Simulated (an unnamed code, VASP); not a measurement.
## Ir: VASP beside the unnamed code

INCAR

```
SYSTEM = Ir
  ALGO = Normal
  EDIFF = 1E-6
  EDIFFG = -0.05
  ENCUT = 600
  GGA = PS
  IBRION = 2
  ISIF = 3
  ISMEAR = 1
  IVDW = 12
  LASPH = .TRUE.
  LCHARG = .FALSE.
  LREAL = .FALSE.
  LWAVE = .FALSE.
  NELM = 100
  NSW = 80
  PREC = Accurate
  SIGMA = 0.1
```

The input KPOINTS:

```
k-points
0
G
  14 14 8
  0 0 0
```

File POSCAR:

```
Ir
1.0
    2.7513780000      0.0000000000      0.0000000000
   -1.3756890000      2.3827630000      0.0000000000
    0.0000000000      0.0000000000      4.4622900000
Ir
2
Direct
    0.6666666667      0.3333333333      0.7500000000
    0.3333333333      0.6666666667      0.2500000000
```

Input for the unnamed code:

```yaml
crystal:
  lattice:
    - [2.751378, 0.0, 0.0]
    - [-1.375689, 2.382763, 0.0]
    - [0.0, 0.0, 4.46229]
  atoms:
    - { symbol: Ir, position: [0.6666666666666666, 0.3333333333333333, 0.75] }
    - { symbol: Ir, position: [0.3333333333333333, 0.6666666666666666, 0.25] }
basis:
  ecutwfc: 450.0
kpoints:
  mp_grid:
    grid: [14, 14, 8]
hamiltonian:
  xc: pbesol
  dispersion: d3bj
scf:
  occupations:
    method: cold
relax:
  f_tol: 0.05
  cell: {}
```

Alike in both runs: task relaxation of cell and atoms; functional PBEsol; dispersion D3(BJ); k mesh 14 × 14 × 8; no spin polarisation.

```csv
,VASP,unnamed code
version,VASP 6.6.1,unnamed code
potentials or method,"VASP PAW PBE potentials, release 64 (Ir), cutoff 600 eV","plane waves, PAW"
occupations,"methfessel-paxton of order 1, width 0.1 eV",cold
valence electrons in the cell,18,34
```

|  | VASP | unnamed code | unnamed code less VASP |
| --- | --- | --- | --- |
| relaxed volume (Å³/atom) | 13.86 | 13.82 | -0.042 |
| relaxed length of the cell vector where the two differ most in proportion (Å) | 2.703 | 2.699 | -0.0035 |

VASP's potentials were made for PBE, not for PBEsol. VASP's potentials hold 18 valence electrons a cell and the unnamed code's 34, so a difference there can come from the potentials and not from the codes.

Spin-orbit coupling is off throughout.
